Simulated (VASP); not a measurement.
Write the native input for VASP 6.6.1 that does the following.

| Property | Result |
| --- | --- |
| Task | single point |
| Functional | LDA |
| Potentials or basis | VASP PAW LDA potentials, release 64 (Pt) |
| Cutoff | 520 eV |
| k mesh | 22 × 22 × 22 |
| Occupations | gaussian, width 0.15 eV |
| Spin | no spin polarisation |
| Dipole correction | no |
| Further INCAR settings | ALGO = Fast; EDIFF = 1e-07; NBANDS = 11 |

The structure of Pt lies in POSCAR:

```
Pt
1.0
   -2.1441131620      1.5864012564      1.5864012564
    1.5864012564     -2.1441131620      1.5864012564
    1.5864012564      1.5864012564     -2.1441131620
Pt
1
Direct
    0.0000000000      0.0000000000      0.0000000000
```

One way to write it, as run:

INCAR

```
PREC = Accurate
ENCUT = 520
EDIFF = 1E-7
ISMEAR = 0
SIGMA = 0.15
LREAL = False
LASPH = True
NELM = 80
ALGO = Fast
ISIF = 2
LWAVE = False
LCHARG = True
LELF = True
LVHAR = True
NBANDS = 11
```

KPOINTS

```
regular mesh
0
Gamma
  22 22 22
```

Potentials or basis: VASP PAW LDA potentials, release 64 (Pt).

Launch:

```sh
$ cat potpaw_LDA.64/Pt/POTCAR > POTCAR
$ mpirun -np 1 vasp_std > vasp.out
```

Results of the run:

The pressure is 229.2 GPa and the band gap on the k mesh is zero (bands 5 and 6 overlap by 8.83 eV).

Caveat: atoms lie so close that the PAW spheres overlap strongly, which falsifies energies and pressures; the cell stands under pressure; spin-orbit coupling is left out, which moves the levels of the heavy elements.

Run time: 2.4 min on 1 thread of Intel(R) Xeon(R) Platinum 8375C CPU @ 2.90GHz (Ice Lake) (shared host), peak memory 0.27 GiB.
